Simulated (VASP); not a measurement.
A run of VASP 6.6.1:

INCAR

```
SYSTEM = Nb
  PREC = Accurate
  ENCUT = 520
  EDIFF = 1E-6
  ISMEAR = -1
  SIGMA = 0.08
  LREAL = .FALSE.
  LASPH = .TRUE.
  NELM = 60
  ALGO = Normal
  ISIF = 2
  LWAVE = .FALSE.
  LCHARG = .TRUE.
  GGA = PE
  LELF = .TRUE.
  LVHAR = .TRUE.
  NBANDS = 20
```

Contents of KPOINTS:

```
Automatic mesh
0
G
  11 11 11
  0 0 0
```

POSCAR

```
Nb
1.0
    0.0000000000      2.9855950671      2.9855950671
    2.9855950671      0.0000000000      2.9855950671
    2.9855950671      2.9855950671      0.0000000000
Nb
2
Direct
    0.0000000000      0.0000000000      0.0000000000
    0.2500000000      0.2500000000      0.2500000000
```

Potentials or basis: VASP PAW PBE potentials, release 64 (Nb_sv).

The run is started by

```sh
$ cat potpaw_PBE.64/Nb_sv/POTCAR > POTCAR
$ mpirun -np 1 vasp_std > vasp.out
```

Hardware: 1 thread of Intel Xeon 8259CL (shared host).

Problem. Estimate the wall time of this run.

Solution. Wall time 76 s on 1 thread of Intel Xeon 8259CL (shared host), peak memory 0.2 GiB. Counts: scf iterations 12, k points 56.
